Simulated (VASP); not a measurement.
# Tl (Fd-3m) in VASP: notebook, part 2 of 2

VASP 6.6.1.

## (3) Single point, LDA (29.95 Å³/atom)

This run uses another cell than the first one, of 29.95 Å³/atom.

The input, INCAR:

```
SYSTEM = Tl
ALGO = Normal ; EDIFF = 1E-6
ENCUT = 500 ; GGA_COMPAT = .FALSE.
ISIF = 2 ; ISMEAR = -1
LASPH = .TRUE. ; LCHARG = .FALSE.
LREAL = .FALSE. ; LWAVE = .FALSE.
NBANDS = 20 ; NELM = 120
PREC = Accurate ; SIGMA = 0.1
```

The input, KPOINTS:

```
k-points
0
G
  10 10 10
  0 0 0
```

The input, POSCAR:

```
Tl
1.0
    0.0000000000      3.1055097969      3.1055097969
    3.1055097969      0.0000000000      3.1055097969
    3.1055097969      3.1055097969      0.0000000000
Tl
2
Direct
   -0.1250000000     -0.1250000000     -0.1250000000
    0.1250000000      0.1250000000      0.1250000000
```

Potentials or basis: VASP PAW LDA potentials, release 64 (Tl_d).

Run with:

```console
cat potpaw_LDA.64/Tl_d/POTCAR > POTCAR
mpirun -np 1 vasp_std > vasp.out
```

OUTCAR:

```text
SYSTEM = Tl
   EDIFF = 1E-6
   ENCUT = 500
   ISIF = 2
   ISMEAR = -1
   LASPH = .TRUE.
   LREAL = .FALSE.
   NELM = 120
   PREC = Accurate

 ion  position               nearest neighbor table
   1  0.875  0.875  0.875-   2 2.69   2 2.69   2 2.69   2 2.69
   2  0.125  0.125  0.125-   1 2.69   1 2.69   1 2.69   1 2.69

  LATTYP: Found a face centered cubic cell.
 ALAT       =     6.2110195938

  Lattice vectors:

 A1 = (   0.0000000000,   3.1055097969,   3.1055097969)
 A2 = (   3.1055097969,   0.0000000000,   3.1055097969)
 A3 = (   3.1055097969,   3.1055097969,   0.0000000000)

Analysis of symmetry for initial positions (statically):
=====================================================================
 Subroutine PRICEL returns:
 Original cell was already a primitive cell.

 Routine SETGRP: Setting up the symmetry group for a
 face centered cubic supercell.

 Subroutine GETGRP returns: Found 48 space group operations
 (whereof 12 operations were pure point group operations)
 out of a pool of 48 trial point group operations.

The static configuration has the point symmetry D_3d.
 The point group associated with its full space group is O_h .

Analysis of symmetry for dynamics (positions and initial velocities):
=====================================================================
 Subroutine PRICEL returns:
 Original cell was already a primitive cell.

 Routine SETGRP: Setting up the symmetry group for a
 face centered cubic supercell.

 Subroutine GETGRP returns: Found 48 space group operations
 (whereof 12 operations were pure point group operations)
 out of a pool of 48 trial point group operations.

The dynamic configuration has the point symmetry D_3d.
 The point group associated with its full space group is O_h .

 Subroutine INISYM returns: Found 48 space group operations
 (whereof 12 operations are pure point group operations),
 and found     1 'primitive' translations

----------------------------------------------------------------------------------------

                                     Primitive cell

  volume of cell :      59.9003

  direct lattice vectors                    reciprocal lattice vectors
     0.000000000  3.105509797  3.105509797    -0.161004161  0.161004161  0.161004161
     3.105509797  0.000000000  3.105509797     0.161004161 -0.161004161  0.161004161
     3.105509797  3.105509797  0.000000000     0.161004161  0.161004161 -0.161004161

  length of vectors
     4.391854073  4.391854073  4.391854073     0.278867387  0.278867387  0.278867387

  position of ions in fractional coordinates (direct lattice)
     0.875000000  0.875000000  0.875000000
     0.125000000  0.125000000  0.125000000

  ion indices of the primitive-cell ions
   primitive index   ion index
                 1           1
                 2           2

----------------------------------------------------------------------------------------

 KPOINTS: k-points

Automatic generation of k-mesh.
 Grid dimensions read from file:
 generate k-points for:   10   10   10

 Generating k-lattice:

  Cartesian coordinates                     Fractional coordinates (reciprocal lattice)
    -0.016100416  0.016100416  0.016100416     0.100000000  0.000000000  0.000000000
     0.016100416 -0.016100416  0.016100416     0.000000000  0.100000000  0.000000000
     0.016100416  0.016100416 -0.016100416     0.000000000  0.000000000  0.100000000

  Length of vectors
     0.027886739  0.027886739  0.027886739

  Shift w.r.t. Gamma in fractional coordinates (k-lattice)
     0.000000000  0.000000000  0.000000000

 Subroutine IBZKPT returns following result:
 ===========================================

 Found     47 irreducible k-points:

 Following reciprocal coordinates:
            Coordinates               Weight
  0.000000  0.000000  0.000000      1.000000
  0.100000  0.000000  0.000000      8.000000
  0.200000  0.000000  0.000000      8.000000
  0.300000  0.000000  0.000000      8.000000
  0.400000  0.000000  0.000000      8.000000
  0.500000  0.000000  0.000000      4.000000
[... 16 lines left out ...]
  0.300000  0.300000  0.000000      6.000000
  0.400000  0.300000  0.000000     24.000000
 [... further k-points ...]
   k-points           NKPTS =     47   k-points in BZ     NKDIM =     47   number of bands    NBANDS=     20
   number of dos      NEDOS =    301   number of ions     NIONS =      2
   total plane-waves  NPLWV =  32768
   dimension x,y,z NGX =    32 NGY =   32 NGZ =   32
   dimension x,y,z NGXF=    64 NGYF=   64 NGZF=   64
   ions per type =               2
   NGX,Y,Z   is equivalent  to a cutoff of  12.11, 12.11, 12.11 a.u.
   NGXF,Y,Z  is equivalent  to a cutoff of  24.23, 24.23, 24.23 a.u.
 SYSTEM =  Tl
   PREC   = accura    normal or accurate (medium, high low for compatibility)
   ISTART =      0    job   : 0-new  1-cont  2-samecut
   ICHARG =      2    charge: 1-file 2-atom 10-const
   ISPIN  =      1    spin polarized calculation?
   LNONCOLLINEAR =      F non collinear calculations
   LSORBIT =      F    spin-orbit coupling
   LASPH  =      T    aspherical Exc in radial PAW
   ENCUT  =  500.0 eV  36.75 Ry    6.06 a.u.   8.01  8.01  8.01*2*pi/ulx,y,z
   NELM   =    120;   NELMIN=  2; NELMDL= -5     # of ELM steps
   EDIFF  = 0.1E-05   stopping-criterion for ELM
   LREAL  =      F    real-space projection
[... 7 lines left out ...]
   TEBEG  =    0.0;   TEEND  =   0.0 temperature during run
   PSTRESS=    0.0 pullay stress
   NELECT =      26.0000    total number of electrons
   NUPDOWN=      -1.0000    fix difference up-down
   EMIN   =  10.00;   EMAX   =-10.00  energy-range for DOS
   EFERMI =   0.00;   METHOD = LEGACY
   ISMEAR =    -1;   SIGMA  =   0.10  broadening in eV -4-tet -1-fermi 0-gaus
   EFERMI_NEDOS =   21; number of points for ismear=-14 and -15
   IALGO  =     38    algorithm
   IMIX   =      4    mixing-type and parameters
     AMIX     =   0.40;   BMIX     =  1.00
     AMIX_MAG =   1.60;   BMIX_MAG =  1.00
  volume/ion in A,a.u.               =      29.95       202.11
  Fermi-wavevector in a.u.,A,eV,Ry     =   1.239528  2.342368 20.904398  1.536430
  Thomas-Fermi vector in A             =   2.374007
   LORBIT       =      0    0 simple, 1 ext, 2 COOP (PROOUT), +10 PAW based schemes
   GGA     = CA    functional components
   LHFCALC =     F    Hartree Fock is set to
   AEXX    =    0.0000 exact exchange contribution
   IVDW    =     0    specifies the selected vdW correction
   LEPSILON=     F    determine dielectric tensor
   LRPA    =     F    only Hartree local field effects (RPA)
 non-spin polarized calculation
  energy-cutoff  :      500.00
  volume of cell :       59.90
 maximum number of plane-waves:      1533
   NGX = 17   NGY = 17   NGZ = 17

 number of electron      25.9999998 magnetization

 Free energy of the ion-electron system (eV)
  ---------------------------------------------------
  ext. energy  EPLUGINS =         0.00000000
  ---------------------------------------------------
  free energy    TOTEN  =        -4.52982780 eV

  energy without entropy =       -4.49530113  energy(sigma->0) =       -4.51256447

 E-fermi :   5.6152     XC(G=0):  -9.9848

 val. band max:        5.5883497911   @ k =  -0.4000   0.3000   0.1000
 cond. band min:       5.6580397338   @ k =   0.5000   0.3000   0.1000
 fundamental gap:      0.0696899428
 Fermi energy:         5.6152184233

 k-point     1 :       0.0000    0.0000    0.0000
  band No.  band energies     occupation
      1      -6.9743      2.00000
      2      -6.9743      2.00000
      3      -6.9743      2.00000
      4      -6.8394      2.00000
      5      -6.8394      2.00000
      6      -5.6517      2.00000
[... 12 lines left out ...]
     19      11.4819      0.00000
     20      15.1303      0.00000

 k-point     2 :       0.1000    0.0000    0.0000
  band No.  band energies     occupation
      1      -7.0143      2.00000
      2      -7.0143      2.00000
      3      -6.9740      2.00000
      4      -6.7830      2.00000
      5      -6.7830      2.00000
      6      -5.7439      2.00000
[... 12 lines left out ...]
     19      12.7751      0.00000
     20      14.7422      0.00000
[... 465 lines left out ...]
      3      -7.0678      2.00000
      4      -6.5359      2.00000
      5      -6.4327      2.00000
      6      -6.3305      2.00000
[... 12 lines left out ...]
     19      15.2407      0.00000
     20      16.9150      0.00000

 k-point    24 :       0.4000    0.3000    0.0000
  band No.  band energies     occupation
      1      -7.1509      2.00000
      2      -7.0883      2.00000
      3      -7.0129      2.00000
      4      -6.5338      2.00000
      5      -6.4423      2.00000
      6      -6.2405      2.00000
[... 12 lines left out ...]
     19      17.3761      0.00000
     20      17.5421      0.00000

 [... further k-points ...]
[... 5 lines left out ...]
  --------------------------------------------------------------------------------------
  -------------------------------------------------------------------------------------
  Total        4.2744562      4.2744562      4.2744562     -0.0000000      0.0000000      0.0000000
  in kB      114.3306693    114.3306693    114.3306693     -0.0000000      0.0000000      0.0000000
  external PRESSURE =     114.3306693 kB  Pullay stress =       0.0000000 kB

 VOLUME and BASIS-vectors are now :
 -----------------------------------------------------------------------------
  energy-cutoff  :      500.00
  volume of cell :       59.90
      direct lattice vectors                 reciprocal lattice vectors
     0.000000000  3.105509797  3.105509797    -0.161004161  0.161004161  0.161004161
     3.105509797  0.000000000  3.105509797     0.161004161 -0.161004161  0.161004161
     3.105509797  3.105509797  0.000000000     0.161004161  0.161004161 -0.161004161

 POSITION                                       TOTAL-FORCE (eV/Angst)
 -----------------------------------------------------------------------------------
      5.43464      5.43464      5.43464         0.000000      0.000000      0.000000
      0.77638      0.77638      0.77638        -0.000000     -0.000000     -0.000000
 -----------------------------------------------------------------------------------
    total drift:                                0.000000      0.000000     -0.000000

  FREE ENERGIE OF THE ION-ELECTRON SYSTEM (eV)
  ---------------------------------------------------
  free  energy   TOTEN  =        -4.5298277992 eV

  energy  without entropy=       -4.4953011332  energy(sigma->0) =       -4.51256447
```

stdout:

```text
POSCAR found type information on POSCAR Tl
 POSCAR found :  1 types and       2 ions
 scaLAPACK will be used
 LDA part: xc-table for (Slater(with rela. corr.)+CA(PZ))
 , standard interpolation
 POSCAR, INCAR and KPOINTS ok, starting setup
 FFT: planning ... GRIDC
 FFT: planning ... GRID_SOFT
 FFT: planning ... GRID
 WAVECAR not read
 entering main loop
```

Wall time 33 s (1 thread of Intel Xeon 8481C, shared host); peak memory 0.17 GiB.

What came out:

| Property | Result |
| --- | --- |
| Free energy | -4.5298 eV |
| Pressure | 11.4 GPa |
| Band gap on the k mesh | zero (bands 13 and 14 overlap by 5.02 eV) |

Caveat: the cell stands under pressure; spin-orbit coupling is left out, which moves the levels of the heavy elements.

## (4) Single point, LDA (16.51 Å³/atom)

This run uses another cell than the first one, of 16.51 Å³/atom.

The input, INCAR:

```
SYSTEM = Tl
  PREC = Accurate
  ENCUT = 500
  EDIFF = 1E-6
  ISMEAR = -1
  SIGMA = 0.1
  LREAL = .FALSE.
  LASPH = .TRUE.
  NELM = 120
  ALGO = Normal
  ISIF = 2
  LWAVE = .FALSE.
  LCHARG = .FALSE.
  NBANDS = 20
  GGA_COMPAT = .FALSE.
```

The input, KPOINTS:

```
regular mesh
0
G
  10 10 10
  0 0 0
```

The input, POSCAR:

```
Tl
1.0
    0.0000000000      2.5463857072      2.5463857072
    2.5463857072      0.0000000000      2.5463857072
    2.5463857072      2.5463857072      0.0000000000
Tl
2
Direct
   -0.1250000000     -0.1250000000     -0.1250000000
    0.1250000000      0.1250000000      0.1250000000
```

Run with:

```console
cat potpaw_LDA.64/Tl_d/POTCAR > POTCAR
mpirun -np 1 vasp_std > vasp.out
```

It took 21 s on 1 thread of Intel Xeon (Emerald Rapids), shared host; peak memory 0.15 GiB.

It converged, with:

| Quantity | Value |
| --- | --- |
| Free energy | 6.6454 eV |
| Pressure | 207.4 GPa |
| Band gap on the k mesh | zero (bands 13 and 14 overlap by 10.09 eV) |

Levels at points of the mesh, in eV from the Fermi level:
```tsv
k point	band 11	band 12	band 13	band 14	band 15	band 16
(0.00, 0.00, 0.00)	-11.53	6.42	6.74	7.35	7.35	7.35
(0.50, 0.00, 0.00)	-8.77	-8.63	2.75	2.75	5.59	7.29
(0.50, 0.50, 0.00)	-7.24	-7.24	-2.08	-2.08	4.47	4.47
```

Caveat: the cell stands under pressure; spin-orbit coupling is left out, which moves the levels of the heavy elements.

## (5) Single point, LDA (22.27 Å³/atom)

This run uses another cell than the first one, of 22.27 Å³/atom.

The input, INCAR:

```
SYSTEM = Tl
  PREC = Accurate
  ENCUT = 520
  EDIFF = 1E-7
  ISMEAR = -1
  SIGMA = 0.1
  LREAL = .False.
  LASPH = .True.
  NELM = 100
  ALGO = Normal
  ISIF = 2
  LWAVE = .False.
  LCHARG = .False.
  NBANDS = 20
```

The input, KPOINTS:

```
regular mesh
0
Gamma
  10 10 10
  0 0 0
```

The input, POSCAR:

```
Tl
1.0
    0.0000000000      2.8134813065      2.8134813065
    2.8134813065      0.0000000000      2.8134813065
    2.8134813065      2.8134813065      0.0000000000
Tl
2
Direct
   -0.1250000000     -0.1250000000     -0.1250000000
    0.1250000000      0.1250000000      0.1250000000
```

Potentials or basis: VASP PAW LDA potentials, release 64 (Tl_d).

Run with:

```console
cat potpaw_LDA.64/Tl_d/POTCAR > POTCAR
mpirun -np 1 vasp_std > vasp.out
```

OUTCAR:

```text
SYSTEM = Tl
   PREC = Accurate
   ENCUT = 520
   EDIFF = 1E-7
   ISMEAR = -1
   LREAL = .False.
   LASPH = .True.
   NELM = 100
   ISIF = 2

 ion  position               nearest neighbor table
   1  0.875  0.875  0.875-   2 2.44   2 2.44   2 2.44   2 2.44
   2  0.125  0.125  0.125-   1 2.44   1 2.44   1 2.44   1 2.44

  LATTYP: Found a face centered cubic cell.
 ALAT       =     5.6269626130

  Lattice vectors:

 A1 = (   0.0000000000,   2.8134813065,   2.8134813065)
 A2 = (   2.8134813065,   0.0000000000,   2.8134813065)
 A3 = (   2.8134813065,   2.8134813065,   0.0000000000)

Analysis of symmetry for initial positions (statically):
=====================================================================
 Subroutine PRICEL returns:
 Original cell was already a primitive cell.

 Routine SETGRP: Setting up the symmetry group for a
 face centered cubic supercell.

 Subroutine GETGRP returns: Found 48 space group operations
 (whereof 12 operations were pure point group operations)
 out of a pool of 48 trial point group operations.

The static configuration has the point symmetry D_3d.
[... 153 lines left out ...]
 number of electron      25.9999993 magnetization

 Free energy of the ion-electron system (eV)
  ---------------------------------------------------
  ext. energy  EPLUGINS =         0.00000000
  ---------------------------------------------------
  free energy    TOTEN  =        -1.73235585 eV

  energy without entropy =       -1.70859330  energy(sigma->0) =       -1.72047458

 E-fermi :   9.2543     XC(G=0): -11.4952

 val. band max:        9.1626894333   @ k =   0.5000   0.3000   0.1000
 cond. band min:       9.3709270674   @ k =  -0.4000   0.3000   0.0000
 fundamental gap:      0.2082376341
 Fermi energy:         9.2542559457

 k-point     1 :       0.0000    0.0000    0.0000
  band No.  band energies     occupation
      1      -4.7948      2.00000
      2      -4.7948      2.00000
      3      -4.7948      2.00000
      4      -4.6478      2.00000
      5      -4.6478      2.00000
      6      -3.7259      2.00000
[... 541 lines left out ...]
     19      22.3575      0.00000
     20      23.0520      0.00000

 [... further k-points ...]
[... 5 lines left out ...]
  --------------------------------------------------------------------------------------
  -------------------------------------------------------------------------------------
  Total       16.2411428     16.2411428     16.2411428      0.0000000      0.0000000     -0.0000000
  in kB      584.2047303    584.2047303    584.2047303      0.0000000      0.0000000     -0.0000000
  external PRESSURE =     584.2047303 kB  Pullay stress =       0.0000000 kB

 VOLUME and BASIS-vectors are now :
 -----------------------------------------------------------------------------
  energy-cutoff  :      520.00
  volume of cell :       44.54
      direct lattice vectors                 reciprocal lattice vectors
     0.000000000  2.813481306  2.813481306    -0.177715771  0.177715771  0.177715771
     2.813481306  0.000000000  2.813481306     0.177715771 -0.177715771  0.177715771
     2.813481306  2.813481306  0.000000000     0.177715771  0.177715771 -0.177715771

 POSITION                                       TOTAL-FORCE (eV/Angst)
 -----------------------------------------------------------------------------------
      4.92359      4.92359      4.92359         0.000000      0.000000      0.000000
      0.70337      0.70337      0.70337        -0.000000     -0.000000     -0.000000
 -----------------------------------------------------------------------------------
    total drift:                               -0.000000      0.000000      0.000000

  FREE ENERGIE OF THE ION-ELECTRON SYSTEM (eV)
  ---------------------------------------------------
  free  energy   TOTEN  =        -1.7323558489 eV

  energy  without entropy=       -1.7085933043  energy(sigma->0) =       -1.72047458
```

stdout:

```text
POSCAR found type information on POSCAR Tl
 POSCAR found :  1 types and       2 ions
 scaLAPACK will be used
 LDA part: xc-table for (Slater(with rela. corr.)+CA(PZ))
 , standard interpolation
 POSCAR, INCAR and KPOINTS ok, starting setup
 FFT: planning ... GRIDC
 FFT: planning ... GRID_SOFT
 FFT: planning ... GRID
 WAVECAR not read
 entering main loop
```

It took 25 s on 1 thread of Intel Xeon 8481C, shared host; peak memory 0.17 GiB.

What came out:

- Free energy: -1.7324 eV
- Pressure: 58.4 GPa
- Band gap on the k mesh: zero (bands 13 and 14 overlap by 7.38 eV)

Caveat: the cell stands under pressure; spin-orbit coupling is left out, which moves the levels of the heavy elements.

## (6) Single point, LDA (33.79 Å³/atom)

This run uses another cell than the first one, of 33.79 Å³/atom.

The input, INCAR:

```
SYSTEM = Tl
PREC     = Accurate       ! precision mode
ENCUT    = 520            ! plane-wave cutoff, eV
EDIFF    = 1E-7           ! SCF threshold, eV
ISMEAR   = -1             ! smearing method
SIGMA    = 0.1            ! smearing width, eV
LREAL    = .False.        ! projectors in reciprocal space
LASPH    = .True.         ! aspherical terms in the spheres
NELM     = 100            ! most SCF steps
ALGO     = Normal         ! electronic algorithm
ISIF     = 2              ! what is computed and relaxed
LWAVE    = .False.        ! write WAVECAR
LCHARG   = .False.        ! write CHGCAR
NBANDS   = 20             ! bands
```

KPOINTS is that of step 5.

The input, POSCAR:

```
Tl
1.0
    0.0000000000      3.2329247309      3.2329247309
    3.2329247309      0.0000000000      3.2329247309
    3.2329247309      3.2329247309      0.0000000000
Tl
2
Direct
   -0.1250000000     -0.1250000000     -0.1250000000
    0.1250000000      0.1250000000      0.1250000000
```

Potentials or basis: VASP PAW LDA potentials, release 64 (Tl_d).

Run with:

```console
cat potpaw_LDA.64/Tl_d/POTCAR > POTCAR
mpirun -np 1 vasp_std > vasp.out
```

Run time: 30 s. Hardware: 1 thread of Intel Xeon 8481C, shared host; peak memory 0.2 GiB.

Results (log left out):

| Property | Result |
| --- | --- |
| Free energy | -4.8850 eV |
| Pressure | 4.2 GPa |
| Band gap on the k mesh | zero (bands 13 and 14 overlap by 4.28 eV) |

Levels at points of the mesh, in eV from the Fermi level:
```
           k point  band 11  band 12  band 13  band 14  band 15  band 16
(0.00, 0.00, 0.00)    -9.92     0.71     3.08     3.08     3.08     4.73
(0.50, 0.00, 0.00)    -7.67    -5.01     1.32     1.32     1.71     5.87
(0.50, 0.50, 0.00)    -6.13    -6.13    -0.53    -0.53     2.72     2.72
```

Caveat: the cell stands under pressure; spin-orbit coupling is left out, which moves the levels of the heavy elements.

## (7) Overview

```csv
cell,cutoff (eV),gap on the mesh (eV),pressure (GPa)
"a = 3.787 Å, angles 60.0°, 2 atoms",500,none,113.0
"a = 4.392 Å, angles 60.0°, 2 atoms",500,none,11.4
"a = 3.601 Å, angles 60.0°, 2 atoms",500,none,207.4
"a = 3.979 Å, angles 60.0°, 2 atoms",520,none,58.4
"a = 4.572 Å, angles 60.0°, 2 atoms",520,none,4.2
```

Alike in all rows: task single point; level LDA; potentials or basis VASP PAW LDA potentials, release 64 (Tl_d); no spin polarisation; k mesh 10 × 10 × 10; smearing fermi-dirac 0.1 eV.

Caveats: the cell stands under pressure; spin-orbit coupling is left out, which moves the levels of the heavy elements.

Absolute energies hang on the potentials; compare differences alone.

The gap in the log of VASP goes by the Fermi energy; the results here count the filled bands.